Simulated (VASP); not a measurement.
Wanted: the native input for a VASP 6.6.1 run.

```yaml
Task: relaxation of cell and atoms
Functional: PBE
Potentials_or_basis: VASP PAW PBE potentials, release 64 (Li_sv, Rh_pv)
Cutoff: 600 eV
k_mesh: 8 × 6 × 4
Occupations: gaussian, width 0.2 eV
Spin: no spin polarisation
Dipole_correction: no
Further_INCAR_settings: ALGO = Normal; EDIFF = 1e-06; IBRION = 2; EDIFFG = -0.025; NSW = 80; ISIF = 3
```

The structure of Li2Rh lies in POSCAR:

```
Li2Rh
1.0
    2.6950278768      0.0723277413      0.0192076097
    0.1252753226      4.8067088575      0.0387046986
    0.0485493833      0.0564824410      7.0979167517
Li Rh
4 2
Direct
    1.0073679284      0.3252041837      0.2834763426
    0.4948716336      0.8249800153      0.3004659880
    0.4790229565      0.1718853717      0.6946182016
   -0.0072585830      0.6752430656      0.7359328377
    0.0458831166     -0.0018360365     -0.0056168896
    0.4801129480      0.5045234003      0.9911235195
```

These files were run (other wordings do the same):

INCAR

```
ALGO = Normal
EDIFF = 1E-6
EDIFFG = -0.025
ENCUT = 600
GGA = PE
IBRION = 2
ISIF = 3
ISMEAR = 0
LASPH = True
LCHARG = False
LREAL = False
LWAVE = False
NELM = 100
NSW = 80
PREC = Accurate
SIGMA = 0.2
```

KPOINTS

```
k-points
0
Gamma
  8 6 4
```

Potentials or basis: VASP PAW PBE potentials, release 64 (Li_sv, Rh_pv).

Run with:

```sh
$ cat potpaw_PBE.64/Li_sv/POTCAR potpaw_PBE.64/Rh_pv/POTCAR > POTCAR
$ mpirun -np 1 vasp_std > vasp.out
```

Results of the run:

The relaxed volume is 14.69 Å³/atom and the relaxed cell is a = 2.714 Å, b = 4.736 Å, c = 6.856 Å, α = 89.68°, β = 90.08°, γ = 89.95°. The space group after relaxing (to 0.05 Å) is C2/m (No. 12). The energy gained by relaxing is 43.1 meV/atom. The ionic steps are 15 and the pressure after relaxing is -0.1 GPa. The largest force after relaxing is 0.023 eV/Å and the band gap on the k mesh is zero (band 21 reaches 5.99 eV, above the bottom of band 22 at 3.87 eV).

Caveat: the cutoff is under 1.25 times the usual one of these potentials, so pressure, stress and relaxed cells hold a basis-set (Pulay) error.

Run time: 46 min on 1 thread of AMD EPYC 7R13 Processor (Zen 3), on a shared host, peak memory 0.37 GiB.
